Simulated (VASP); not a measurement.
# Ga2AsP (P-4m2) in VASP: further runs

Ga2AsP is run at these levels: PBE; tasks: single point.

Everything below comes from runs of VASP 6.6.1. Logs are shortened: lines on timing, memory, paths and dates and some standing lists are left out, and cuts for length are marked.

**1. The cell of the first run**

The structure is tetragonal, space group P-4m2 (No. 115). The conventional cell has a = 3.897 Å, b = 3.897 Å, c = 5.502 Å, α = 90.00°, β = 90.00°, γ = 90.00°. Within 3.1 Å of P (site symmetry -4m2) lie 4 Ga at 2.36 Å. Within 3.1 Å of Ga (site symmetry 2mm) lie 2 P at 2.36 Å and 2 As at 2.41 Å. As (site symmetry -4m2) has 4 Ga at 2.41 Å within 3.2 Å.

**2. Single point, PBE (20.89 Å³/atom)**

INCAR reads:

```
SYSTEM = Ga2AsP
  PREC = Accurate
  ENCUT = 520
  EDIFF = 1E-7
  ISMEAR = 0
  SIGMA = 0.01
  LREAL = .FALSE.
  LASPH = .TRUE.
  NELM = 80
  ALGO = Normal
  ISIF = 2
  LWAVE = .FALSE.
  LCHARG = .TRUE.
  GGA = PE
  LELF = .TRUE.
  LVHAR = .TRUE.
  NBANDS = 26
```

KPOINTS reads:

```
regular mesh
0
G
  6 6 4
  0 0 0
```

POSCAR reads:

```
Ga2AsP
1.0
    3.8971513097      0.0000000000      0.0000000000
    0.0000000000      3.8971513097      0.0000000000
    0.0000000000      0.0000000000      5.5024550020
P Ga As
1 2 1
Direct
    0.0000000000      0.0000000000      0.0000000000
    0.0000000000      0.5000000000      0.7590371077
    0.5000000000      0.0000000000      0.2409628923
    0.5000000000      0.5000000000      0.5000000000
```

Potentials or basis: VASP PAW PBE potentials, release 64 (P, Ga_d, As).

The run is started by

```bash
$ cat potpaw_PBE.64/P/POTCAR potpaw_PBE.64/Ga_d/POTCAR potpaw_PBE.64/As/POTCAR > POTCAR
$ mpirun -np 1 vasp_std > vasp.out
```

OUTCAR:

```text
SYSTEM = Ga2AsP
   PREC = Accurate
   ENCUT = 520
   EDIFF = 1E-7
   ISMEAR = 0
   LREAL = .FALSE.
   LASPH = .TRUE.
   NELM = 80
   ISIF = 2
   GGA = PE

 ion  position               nearest neighbor table
   1  0.000  0.000  0.000-   2 2.36   3 2.36   2 2.36   3 2.36
   2  0.000  0.500  0.759-   1 2.36   1 2.36   4 2.41   4 2.41
   3  0.500  0.000  0.241-   1 2.36   1 2.36   4 2.41   4 2.41
   4  0.500  0.500  0.500-   2 2.41   3 2.41   3 2.41   2 2.41

  LATTYP: Found a simple tetragonal cell.
 ALAT       =     3.8971513097
 C/A-ratio  =     1.4119172095

  Lattice vectors:

 A1 = (   3.8971513097,   0.0000000000,   0.0000000000)
 A2 = (   0.0000000000,   3.8971513097,   0.0000000000)
 A3 = (   0.0000000000,   0.0000000000,   5.5024550020)

Analysis of symmetry for initial positions (statically):
=====================================================================
 Subroutine PRICEL returns:
 Original cell was already a primitive cell.

 Routine SETGRP: Setting up the symmetry group for a
 simple tetragonal supercell.

 Subroutine GETGRP returns: Found  8 space group operations
 (whereof  8 operations were pure point group operations)
 out of a pool of 16 trial point group operations.

The static configuration has the point symmetry D_2d.

Analysis of symmetry for dynamics (positions and initial velocities):
=====================================================================
 Subroutine PRICEL returns:
 Original cell was already a primitive cell.

 Routine SETGRP: Setting up the symmetry group for a
 simple tetragonal supercell.

 Subroutine GETGRP returns: Found  8 space group operations
 (whereof  8 operations were pure point group operations)
 out of a pool of 16 trial point group operations.

The dynamic configuration has the point symmetry D_2d.

 Subroutine INISYM returns: Found  8 space group operations
 (whereof  8 operations are pure point group operations),
 and found     1 'primitive' translations

----------------------------------------------------------------------------------------

                                     Primitive cell

  volume of cell :      83.5701

  direct lattice vectors                    reciprocal lattice vectors
     3.897151310  0.000000000  0.000000000     0.256597684  0.000000000  0.000000000
     0.000000000  3.897151310  0.000000000     0.000000000  0.256597684  0.000000000
     0.000000000  0.000000000  5.502455002     0.000000000  0.000000000  0.181737061

  length of vectors
     3.897151310  3.897151310  5.502455002     0.256597684  0.256597684  0.181737061

  position of ions in fractional coordinates (direct lattice)
     0.000000000  0.000000000  0.000000000
     0.000000000  0.500000000  0.759037108
     0.500000000  0.000000000  0.240962892
     0.500000000  0.500000000  0.500000000

  ion indices of the primitive-cell ions
   primitive index   ion index
                 1           1
                 2           2
                 3           3
                 4           4

----------------------------------------------------------------------------------------

 KPOINTS: regular mesh

Automatic generation of k-mesh.
 Grid dimensions read from file:
 generate k-points for:    6    6    4

 Generating k-lattice:

  Cartesian coordinates                     Fractional coordinates (reciprocal lattice)
     0.042766281  0.000000000  0.000000000     0.166666667  0.000000000  0.000000000
     0.000000000  0.042766281  0.000000000     0.000000000  0.166666667  0.000000000
     0.000000000  0.000000000  0.045434265     0.000000000  0.000000000  0.250000000

  Length of vectors
     0.042766281  0.042766281  0.045434265

  Shift w.r.t. Gamma in fractional coordinates (k-lattice)
     0.000000000  0.000000000  0.000000000

 Subroutine IBZKPT returns following result:
 ===========================================

 Found     30 irreducible k-points:

 Following reciprocal coordinates:
            Coordinates               Weight
  0.000000  0.000000  0.000000      1.000000
  0.166667  0.000000  0.000000      4.000000
  0.333333  0.000000  0.000000      4.000000
  0.500000  0.000000  0.000000      2.000000
  0.166667  0.166667  0.000000      4.000000
  0.333333  0.166667  0.000000      8.000000
[... 16 lines left out ...]
  0.333333  0.000000  0.500000      4.000000
  0.500000  0.000000  0.500000      2.000000
 [... further k-points ...]
   k-points           NKPTS =     30   k-points in BZ     NKDIM =     30   number of bands    NBANDS=     26
   number of dos      NEDOS =    301   number of ions     NIONS =      4
   total plane-waves  NPLWV =  37800
   dimension x,y,z NGX =    30 NGY =   30 NGZ =   42
   dimension x,y,z NGXF=    60 NGYF=   60 NGZF=   84
   ions per type =               1   2   1
   NGX,Y,Z   is equivalent  to a cutoff of  12.80, 12.80, 12.69 a.u.
   NGXF,Y,Z  is equivalent  to a cutoff of  25.59, 25.59, 25.38 a.u.
 SYSTEM =  Ga2AsP
   PREC   = accura    normal or accurate (medium, high low for compatibility)
   ISTART =      0    job   : 0-new  1-cont  2-samecut
   ICHARG =      2    charge: 1-file 2-atom 10-const
   ISPIN  =      1    spin polarized calculation?
   LNONCOLLINEAR =      F non collinear calculations
   LSORBIT =      F    spin-orbit coupling
   LASPH  =      T    aspherical Exc in radial PAW
   ENCUT  =  520.0 eV  38.22 Ry    6.18 a.u.   7.25  7.25 10.23*2*pi/ulx,y,z
   NELM   =     80;   NELMIN=  2; NELMDL= -5     # of ELM steps
   EDIFF  = 0.1E-06   stopping-criterion for ELM
   LREAL  =      F    real-space projection
   EDIFFG = 0.1E-05   stopping-criterion for IOM
   NSW    =      0    number of steps for IOM
   IBRION =     -1    ionic relax: 0-MD 1-quasi-New 2-CG
   NFREE  =      0    steps in history (QN), initial steepest desc. (CG)
   ISIF   =      2    stress and relaxation
   ISYM   =      2    0-nonsym 1-usesym 2-fastsym
   POTIM  = 0.5000    time-step for ionic-motion
   TEBEG  =    0.0;   TEEND  =   0.0 temperature during run
   PSTRESS=    0.0 pullay stress
   NELECT =      36.0000    total number of electrons
   NUPDOWN=      -1.0000    fix difference up-down
   EMIN   =  10.00;   EMAX   =-10.00  energy-range for DOS
   EFERMI =   0.00;   METHOD = LEGACY
   ISMEAR =     0;   SIGMA  =   0.01  broadening in eV -4-tet -1-fermi 0-gaus
   EFERMI_NEDOS =   21; number of points for ismear=-14 and -15
   IALGO  =     38    algorithm
   IMIX   =      4    mixing-type and parameters
     AMIX     =   0.40;   BMIX     =  1.00
     AMIX_MAG =   1.60;   BMIX_MAG =  1.00
  volume/ion in A,a.u.               =      20.89       140.99
  Fermi-wavevector in a.u.,A,eV,Ry     =   1.236399  2.336455 20.798989  1.528683
  Thomas-Fermi vector in A             =   2.371009
   LORBIT       =      0    0 simple, 1 ext, 2 COOP (PROOUT), +10 PAW based schemes
   GGA     = PE    functional components
   LHFCALC =     F    Hartree Fock is set to
   AEXX    =    0.0000 exact exchange contribution
   IVDW    =     0    specifies the selected vdW correction
   LEPSILON=     F    determine dielectric tensor
   LRPA    =     F    only Hartree local field effects (RPA)
 non-spin polarized calculation
 Gauss-broadening in eV      SIGMA  =   0.01
  energy-cutoff  :      520.00
  volume of cell :       83.57
 maximum number of plane-waves:      2308
 NGX is ok and might be reduce to    30
   NGX = 15   NGY = 15   NGZ = 21

 number of electron      35.9999983 magnetization

 Free energy of the ion-electron system (eV)
  ---------------------------------------------------
  ext. energy  EPLUGINS =         0.00000000
  ---------------------------------------------------
  free energy    TOTEN  =       -17.27078297 eV

  energy without entropy =      -17.27078297  energy(sigma->0) =      -17.27078297

 E-fermi :   4.6187     XC(G=0):  -9.8175

 val. band max:        4.5431698352   @ k =   0.0000   0.0000   0.0000
 cond. band min:       5.7624713876   @ k =   0.5000   0.5000   0.0000
 fundamental gap:      1.2193015524
 Fermi energy:         4.6187086984

 k-point     1 :       0.0000    0.0000    0.0000
  band No.  band energies     occupation
      1     -10.3404      2.00000
      2     -10.2183      2.00000
      3     -10.2183      2.00000
      4     -10.2167      2.00000
      5     -10.1566      2.00000
      6     -10.1562      2.00000
[... 18 lines left out ...]
     25      12.7563      0.00000
     26      14.3071      0.00000

 k-point     2 :       0.1667    0.0000    0.0000
  band No.  band energies     occupation
      1     -10.3333      2.00000
      2     -10.2368      2.00000
      3     -10.2139      2.00000
      4     -10.2099      2.00000
      5     -10.1665      2.00000
      6     -10.1602      2.00000
[... 18 lines left out ...]
     25      13.0160      0.00000
     26      13.5700      0.00000

 k-point     3 :       0.3333    0.0000    0.0000
  band No.  band energies     occupation
      1     -10.3190      2.00000
      2     -10.2727      2.00000
      3     -10.2023      2.00000
      4     -10.1986      2.00000
      5     -10.1795      2.00000
      6     -10.1713      2.00000
[... 18 lines left out ...]
     25      11.6857      0.00000
     26      12.2838      0.00000

 k-point     4 :       0.5000    0.0000    0.0000
  band No.  band energies     occupation
      1     -10.3049      2.00000
      2     -10.2976      2.00000
      3     -10.1943      2.00000
      4     -10.1880      2.00000
      5     -10.1853      2.00000
      6     -10.1841      2.00000
[... 18 lines left out ...]
     25      10.5562      0.00000
     26      10.8958      0.00000
[... 496 lines left out ...]
      1     -10.2903      2.00000
      2     -10.2887      2.00000
      3     -10.1967      2.00000
      4     -10.1935      2.00000
      5     -10.1879      2.00000
      6     -10.1856      2.00000
[... 18 lines left out ...]
     25      10.6610      0.00000
     26      10.7158      0.00000

 k-point    23 :       0.3333    0.0000    0.5000
  band No.  band energies     occupation
      1     -10.3023      2.00000
      2     -10.2959      2.00000
      3     -10.1990      2.00000
      4     -10.1955      2.00000
      5     -10.1900      2.00000
      6     -10.1898      2.00000
[... 18 lines left out ...]
     25      11.7259      0.00000
     26      12.4996      0.00000

 k-point    24 :       0.5000    0.0000    0.5000
  band No.  band energies     occupation
      1     -10.3111      2.00000
      2     -10.3014      2.00000
      3     -10.1981      2.00000
      4     -10.1966      2.00000
      5     -10.1922      2.00000
      6     -10.1887      2.00000
[... 18 lines left out ...]
     25      12.3496      0.00000
     26      12.7650      0.00000

 [... further k-points ...]

------------------------ aborting loop because EDIFF is reached ----------------------------------------

  FORCE on cell =-STRESS in cart. coord.  units (eV):
  Direction    XX          YY          ZZ          XY          YZ          ZX
  --------------------------------------------------------------------------------------
  -------------------------------------------------------------------------------------
  Total        2.6060500      2.6060500      2.6058182      0.0000000      0.0000000      0.0000000
  in kB       49.9622842     49.9622842     49.9578403      0.0000000      0.0000000      0.0000000
  external PRESSURE =      49.9608029 kB  Pullay stress =       0.0000000 kB

 VOLUME and BASIS-vectors are now :
 -----------------------------------------------------------------------------
  energy-cutoff  :      520.00
  volume of cell :       83.57
      direct lattice vectors                 reciprocal lattice vectors
     3.897151310  0.000000000  0.000000000     0.256597684  0.000000000  0.000000000
     0.000000000  3.897151310  0.000000000     0.000000000  0.256597684  0.000000000
     0.000000000  0.000000000  5.502455002     0.000000000  0.000000000  0.181737061

 POSITION                                       TOTAL-FORCE (eV/Angst)
 -----------------------------------------------------------------------------------
      0.00000      0.00000      0.00000         0.000000      0.000000      0.000000
      0.00000      1.94858      4.17657        -0.000000     -0.000000      0.043910
      1.94858      0.00000      1.32589         0.000000     -0.000000     -0.043910
      1.94858      1.94858      2.75123         0.000000     -0.000000      0.000000
 -----------------------------------------------------------------------------------
    total drift:                                0.000000      0.000000     -0.000000

  FREE ENERGIE OF THE ION-ELECTRON SYSTEM (eV)
  ---------------------------------------------------
  free  energy   TOTEN  =       -17.2707829653 eV

  energy  without entropy=      -17.2707829653  energy(sigma->0) =      -17.27078297
```

Wall time 83 s (1 thread of Intel Xeon 6975P-C (Granite Rapids), shared host); peak memory 0.22 GiB.

What came out:

```yaml
Free_energy: -17.2708 eV
Pressure: 5.0 GPa
Largest_force: 0.044 eV/Å
Band_gap_on_the_k_mesh: 1.22 eV (least direct gap 1.25 eV)
```

Forces on the atoms (eV/Å):
```
P    0.000  0.000  0.000
Ga   0.000  0.000  0.044
Ga   0.000  0.000 -0.044
As   0.000  0.000  0.000
```

Levels at points of the mesh, in eV from the valence-band top:
```csv
k point,band 16,band 17,band 18,band 19,band 20,band 21
"(0.00, 0.00, 0.00)",-0.03,0.00,0.00,1.25,1.53,1.62
"(0.50, 0.00, 0.00)",-3.48,-1.58,-0.99,2.69,3.23,5.61
"(0.50, 0.50, 0.00)",-2.78,-2.78,-2.66,1.22,1.70,1.70
"(0.00, 0.00, 0.50)",-2.05,-1.50,-1.50,1.79,2.19,3.49
"(0.50, 0.00, 0.50)",-1.22,-1.16,-0.88,1.35,1.38,4.43
"(0.50, 0.50, 0.50)",-3.69,-3.55,-3.51,4.67,4.75,4.82
```

Caveat: the cell stands under pressure.

(Continued in part 2 of 2.)
